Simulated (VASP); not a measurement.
# ZrHSe2: single point with PBE+D3(BJ)

System: ZrHSe2, a slab with vacuum.

```xyz
4
Lattice="3.7545 0.0000 0.0000 -1.8773 3.2515 0.0000 0.0000 0.0000 20.1877" Properties=species:S:1:pos:R:3 pbc="T T T"
Se    1.8773    1.0838    4.0000
Se    0.0000    2.1677    7.1877
Zr    0.0000    0.0000    5.5938
H     1.8773    2.1677    8.8577
```

```yaml
Program: VASP 6.6.1
Task: single point
Functional: PBE
Dispersion: D3(BJ)
Potentials_or_basis: VASP PAW PBE potentials, release 64 (Se, Zr_sv, H)
Cutoff: 400 eV
k_mesh: 9 × 9 × 1
Occupations: gaussian, width 0.05 eV
Spin: collinear spin
Starting_moments: "[0.0, 0.0, 0.0, 1.0] μB"
```

The largest force is 0.268 eV/Å and the band gap on the k mesh is 0.25 eV (least direct gap 0.65 eV). The net moment is 1.00 μB per cell. The site moments are Se +0.02; Zr +0.10; H +0.33 μB and the valence electrons inside the program's atomic spheres are Se 3.89, 3.88; Zr 9.65; H 0.39. The dispersion energy per atom is -0.229 eV.

Forces on the atoms (eV/Å):
```
Se   0.000 -0.022 -0.002
Se   0.000 -0.039  0.265
Zr   0.000  0.121 -0.221
H    0.000 -0.061 -0.042
```

Levels at points of the mesh, in eV from the valence-band top:
Spin up:
```csv
k point,band 11,band 12,band 13,band 14,band 15,band 16
"(0.00, 0.00, 0.00)",-0.20,-0.16,-0.06,0.95,0.96,1.66
```
Spin down:
| k point | band 10 | band 11 | band 12 | band 13 | band 14 | band 15 |
| --- | --- | --- | --- | --- | --- | --- |
| (0.00, 0.00, 0.00) | -1.76 | -0.19 | -0.14 | 1.03 | 1.05 | 1.34 |

Wall time 7.7 min on 1 thread of Oxide Virtual Turin-like Processor, with other jobs on the host, peak memory 0.4 GiB.
